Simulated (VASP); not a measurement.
Here is a VASP 6.6.1 calculation.

INCAR

```
PREC     = Accurate       # precision mode
ENCUT    = 500            # plane-wave cutoff, eV
EDIFF    = 1E-6           # SCF threshold, eV
ISMEAR   = 0              # smearing method
SIGMA    = 0.2            # smearing width, eV
LREAL    = F              # projectors in reciprocal space
LASPH    = T              # aspherical terms in the spheres
NELM     = 120            # most SCF steps
ALGO     = Normal         # electronic algorithm
ISIF     = 2              # what is computed and relaxed
LWAVE    = F              # write WAVECAR
LCHARG   = T              # write CHGCAR
GGA      = PE             # functional
LELF     = T              # ELF
LVHAR    = T            
NBANDS   = 37             # bands
GGA_COMPAT= F
```

The input KPOINTS:

```
Automatic mesh
0
Gamma
  3 3 3
```

POSCAR

```
Ba3InBP2
1.0
    5.7510741149      0.0000000000      0.0000000000
    0.0000000000      5.7510741149      0.0000000000
    0.0000000000      0.0000000000      6.3433552973
Ba In B P
3 1 1 2
Direct
    0.0000000000      0.0000000000      0.5000000000
    0.0000000000      0.5000000000      0.2289472918
    0.5000000000      0.0000000000      0.7710527082
    0.5000000000      0.5000000000      0.0000000000
    0.5000000000      0.5000000000      0.5000000000
    0.0000000000      0.5000000000      0.7362166800
    0.5000000000      0.0000000000      0.2637833200
```

Potentials or basis: VASP PAW PBE potentials, release 64 (Ba_sv, In_d, B, P).

Run with:

```bash
$ cat potpaw_PBE.64/Ba_sv/POTCAR potpaw_PBE.64/In_d/POTCAR potpaw_PBE.64/B/POTCAR potpaw_PBE.64/P/POTCAR > POTCAR
$ mpirun -np 1 vasp_std > vasp.out
```

Q: What does it give for the band gap on the k mesh?

A: Zero (bands 28 and 29 overlap by 0.62 eV).

Q: Estimate the largest force.

A: 0.125 eV/Å.

Stress tensor (GPa, compression positive):
```
-0.16  0.00  0.00
 0.00 -0.16  0.00
 0.00  0.00  1.68
```

Caveat: the k points lie up to 0.36 Å⁻¹ apart, too coarse for converged energies and pressures of a metal; spin-orbit coupling is left out, which moves the levels of the heavy elements.

Timing: the PBE single point behind this (7 atoms in its input) took 59 s on one MPI rank of Intel Xeon 8481C. The host was shared with other jobs.
